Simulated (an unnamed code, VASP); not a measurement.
Two plane-wave programs on Sr4AgRu

File INCAR:

```
SYSTEM = Sr4AgRu
PREC = Accurate
ENCUT = 600
EDIFF = 1E-6
ISMEAR = 0
SIGMA = 0.1
LREAL = .False.
LASPH = .True.
NELM = 60
ALGO = Fast
ISIF = 3
LWAVE = .False.
LCHARG = .False.
GGA = PE
IBRION = 2
NSW = 90
EDIFFG = -0.04
```

File KPOINTS:

```
regular mesh
0
Gamma
  6 6 4
  0 0 0
```

POSCAR

```
Sr4AgRu
1.0
    5.5079426470      0.0000000000      0.0000000000
   -2.7539713235      4.7700182549      0.0000000000
    0.0000000000      0.0000000000      6.9588357115
Sr Ag Ru
4 1 1
Direct
    0.3333333333      0.6666666667      0.7633322565
    0.3333333333      0.6666666667      0.2366677435
    0.6666666667      0.3333333333      0.2366677435
    0.6666666667      0.3333333333      0.7633322565
    0.0000000000      0.0000000000      0.5000000000
    0.0000000000      0.0000000000      0.0000000000
```

Input for the unnamed code:

```yaml
crystal:
  lattice:
    - [5.507942647, 0.0, 0.0]
    - [-2.7539713235, 4.7700182549, 0.0]
    - [0.0, 0.0, 6.9588357115]
  atoms:
    - { symbol: Sr, position: [0.3333333333, 0.6666666667, 0.7633322565] }
    - { symbol: Sr, position: [0.3333333333, 0.6666666667, 0.2366677435] }
    - { symbol: Sr, position: [0.6666666667, 0.3333333333, 0.2366677435] }
    - { symbol: Sr, position: [0.6666666667, 0.3333333333, 0.7633322565] }
    - { symbol: Ag, position: [0.0, 0.0, 0.5] }
    - { symbol: Ru, position: [0.0, 0.0, 0.0] }
basis:
  ecutwfc: 420
kpoints:
  mp_grid: { grid: [6, 6, 4] }
hamiltonian:
  xc: pbe
scf:
  occupations: { method: gaussian, width: 0.1 }
  lower_state_search: "off"
output:
  forces: true
  stress: true
  eigenvalues: true
relax:
  adjacent_minimum: "off"
  f_tol: 0.04
  max_steps: 70
  cell: { stress_tol: 0.4 }
```

Alike in both runs: task relaxation of cell and atoms; functional PBE; k mesh 6 × 6 × 4; occupations gaussian, width 0.1 eV; no spin polarisation.

|  | VASP | unnamed code |
| --- | --- | --- |
| version | VASP 6.6.1 | unnamed code |
| potentials or method | VASP PAW PBE potentials, release 64 (Sr_sv, Ag, Ru_pv) | scalar-relativistic, plane waves, PAW |
| plane-wave cutoff (eV) | 600 | 420 |
| valence electrons in the cell | 65 | 75 |

The unnamed code gave:

* gap on the k mesh at the Fermi level, each at its own relaxed structure (eV): none
* relaxed volume (Å³/atom): 30.11
* relaxed length of the cell vector where the two differ most in proportion (Å): 6.935

Question: What did VASP give for the same quantities?

Answer: gap on the k mesh at the Fermi level, each at its own relaxed structure (eV): none; relaxed volume (Å³/atom): 30.11; relaxed length of the cell vector where the two differ most in proportion (Å): 6.944.

A gap of «none» marks a metal or a gap that the smearing closes. VASP's potentials hold 65 valence electrons a cell and the unnamed code's 75, so a difference there can come from the potentials and not from the codes.

Run times:

- unnamed code: 24 s of wall time on 1 thread of an Intel Xeon 6975P-C (Granite Rapids), started by `dft run input.yaml --threads 1 --pin off --max-ram 2560MiB --backend cpu --events-out ev --progress --plain --runs-dir out`.

Each run was timed once on a shared host, so it is rough. The unnamed code's time covers its whole relaxation, of 4 steps. The unnamed code was a development build. These times show the scale of the cost.
